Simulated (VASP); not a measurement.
Input of a VASP 6.6.1 run:

The input POSCAR:

```
PbS
1.0
    0.0000000000      2.9256673838      2.9256673838
    2.9256673838      0.0000000000      2.9256673838
    2.9256673838      2.9256673838      0.0000000000
Pb S
1 1
Direct
    0.0000000000      0.0000000000      0.0000000000
    0.5000000000      0.5000000000      0.5000000000
```

INCAR.step1

```
PREC = Accurate
ENCUT = 520
EDIFF = 1E-5
ISMEAR = -1
SIGMA = 0.05
LREAL = F
LASPH = T
NELM = 60
ALGO = Normal
ISIF = 2
LWAVE = T
LCHARG = F
NBANDS = 17
GGA = PE
```

INCAR.step2

```
PREC = Accurate
ENCUT = 520
EDIFF = 1E-7
ISMEAR = -1
SIGMA = 0.05
LREAL = F
LASPH = T
NELM = 60
ALGO = Normal
ISIF = 2
LWAVE = F
LCHARG = F
GGA = PE
LHFCALC = T
AEXX = 0.25
PRECFOCK = Normal
NBANDS = 17
ISTART = 1
```

The input KPOINTS:

```
Automatic mesh
0
Gamma
  4 4 4
```

Potentials or basis: VASP PAW PBE potentials, release 64 (Pb_d, S).

The run is started by

```console
$ cat potpaw_PBE.64/Pb_d/POTCAR potpaw_PBE.64/S/POTCAR > POTCAR
$ cp INCAR.step1 INCAR
$ mpirun -np 1 vasp_std > vasp.out
$ cp INCAR.step2 INCAR
$ mpirun -np 1 vasp_std > vasp.out
```

Task: Estimate the band gap on the k mesh.

Result: 1.29 eV.

Task: Predict the pressure.

Result: 3.8 GPa.

Caveat: the k points lie up to 0.46 Å⁻¹ apart; the PAW data sets were made with another functional, which shifts forces and pressure a little; spin-orbit coupling is left out, which moves the levels of the heavy elements. A k mesh can miss the band edges.

Run time: the PBE0 single point behind this (2 atoms in its input) needed 13 min of wall time on one MPI rank of Intel Xeon Platinum 8259CL (Skylake/Cascade Lake). The host was shared with other jobs, which can slow a run.
